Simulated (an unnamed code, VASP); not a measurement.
## CrPb7S8: VASP beside the unnamed code

INCAR

```
SYSTEM = CrPb7S8
PREC = Accurate ; ENCUT = 520
EDIFF = 1E-6 ; ISMEAR = 0
SIGMA = 0.05 ; LREAL = Auto
LASPH = .TRUE. ; NELM = 150
ALGO = Normal ; ISIF = 2
LWAVE = .FALSE. ; LCHARG = .FALSE.
ISPIN = 2 ; MAGMOM = 4 0 0 0 0 0 0 0 0 0 0 0 0 0 0 0
LORBIT = 11 ; LMAXMIX = 4
LDAU = .TRUE. ; LDAUTYPE = 2
LDAUL = 2 -1 -1 ; LDAUU = 3 0 0
LDAUJ = 0 0 0 ; LDAUPRINT = 1
GGA = PS ; IBRION = 2
NSW = 50 ; EDIFFG = -0.03
KPAR = 4
```

File KPOINTS:

```
regular mesh
0
G
  3 3 3
  0 0 0
```

The input POSCAR:

```
CrPb7S8
1.0
    0.0000000000      5.9237000000      5.9237000000
    5.9237000000      0.0000000000      5.9237000000
    5.9237000000      5.9237000000      0.0000000000
Cr Pb S
1 7 8
Direct
    0.0000000000      0.0000000000      0.0000000000
    0.0000000000      0.0000000000      0.5000000000
    0.0000000000      0.5000000000      0.0000000000
    0.0000000000      0.5000000000      0.5000000000
    0.5000000000      0.0000000000      0.0000000000
    0.5000000000      0.0000000000      0.5000000000
    0.5000000000      0.5000000000      0.0000000000
    0.5000000000      0.5000000000      0.5000000000
    0.2500000000      0.2500000000      0.2500000000
    0.2500000000      0.2500000000      0.7500000000
    0.2500000000      0.7500000000      0.2500000000
    0.2500000000      0.7500000000      0.7500000000
    0.7500000000      0.2500000000      0.2500000000
    0.7500000000      0.2500000000      0.7500000000
    0.7500000000      0.7500000000      0.2500000000
    0.7500000000      0.7500000000      0.7500000000
```

Input for the unnamed code:

```yaml
crystal:
  lattice:
    - [0.0, 5.9237, 5.9237]
    - [5.9237, 0.0, 5.9237]
    - [5.9237, 5.9237, 0.0]
  atoms:
    - { symbol: Cr, position: [0.0, 0.0, 0.0], spin: 4.0 }
    - { symbol: Pb, position: [0.0, 0.0, 0.5] }
    - { symbol: Pb, position: [0.0, 0.5, 0.0] }
    - { symbol: Pb, position: [0.0, 0.5, 0.5] }
    - { symbol: Pb, position: [0.5, 0.0, 0.0] }
    - { symbol: Pb, position: [0.5, 0.0, 0.5] }
    - { symbol: Pb, position: [0.5, 0.5, 0.0] }
    - { symbol: Pb, position: [0.5, 0.5, 0.5] }
    - { symbol: S, position: [0.25, 0.25, 0.25] }
    - { symbol: S, position: [0.25, 0.25, 0.75] }
    - { symbol: S, position: [0.25, 0.75, 0.25] }
    - { symbol: S, position: [0.25, 0.75, 0.75] }
    - { symbol: S, position: [0.75, 0.25, 0.25] }
    - { symbol: S, position: [0.75, 0.25, 0.75] }
    - { symbol: S, position: [0.75, 0.75, 0.25] }
    - { symbol: S, position: [0.75, 0.75, 0.75] }
basis:
  ecutwfc: 420
  ecutrho_ratio: 4
kpoints:
  mp_grid: { grid: [3, 3, 3] }
hamiltonian:
  xc: pbesol
  hubbard: { sites: [{ species: Cr, l: d, u_eff: 3.0 }] }
scf:
  occupations: { method: gaussian, width: 0.05 }
  lower_state_search: "off"
output:
  forces: true
  stress: true
  eigenvalues: true
  populations: true
magnetization:
  spin_polarized: true
relax:
  f_tol: 0.03
  max_steps: 30
```

Alike in both runs: task relaxation of the atoms; functional PBEsol; k mesh 3 × 3 × 3; occupations gaussian, width 0.05 eV; collinear spin; Hubbard terms Cr d U = 3.0 eV.

|  | VASP | unnamed code |
| --- | --- | --- |
| version | VASP 6.6.1 | unnamed code |
| potentials or method | VASP PAW PBE potentials, release 64 (Cr_pv, Pb_d, S) | scalar-relativistic, plane waves, PAW |
| plane-wave cutoff (eV) | 520 | 420 |
| valence electrons in the cell | 158 | 160 |

The unnamed code gave:

| Quantity | Value |
| --- | --- |
| gap on the k mesh at the Fermi level, each at its own relaxed structure (eV) | none |
| net moment per atom (μB) | 0.26 |
| size of the moment on the site where the two differ most (μB) | 3.96 |

Q: Which values does VASP return?

A: gap on the k mesh at the Fermi level, each at its own relaxed structure (eV): none; net moment per atom (μB): 0.25; size of the moment on the site where the two differ most (μB): 3.90.

VASP's potentials were made for PBE, not for PBEsol. Site moments also hang on the region over which each program counts them. The programs project onto different local orbitals, so the same U acts differently, and such runs can settle in different states. A gap of «none» marks a metal or a gap that the smearing closes. VASP's potentials hold 158 valence electrons a cell and the unnamed code's 160, so a difference there can come from the potentials and not from the codes. The unnamed code's warnings: filled band counts differ across k points, stress scf threshold loose.

Spin-orbit coupling is off throughout.

How long it took:

|  | VASP | unnamed code |
| --- | --- | --- |
| wall time | not given | 11 s |
| run on | 4 cores (one MPI rank each) | 8 threads |
| processor | AMD EPYC 9R45 (Zen 5) | Arm Neoverse V2 |
| launch command | `mpirun -np 4 vasp_std > vasp.out` | `dft run input.yaml --threads 8 --pin off --max-ram 14336MiB --backend cpu --events-out ev --progress --plain --runs-dir out` |

Each time is that of a single run on a shared host, so it is rough. The unnamed code's time covers its whole relaxation, of 3 steps. The unnamed code was a development build.
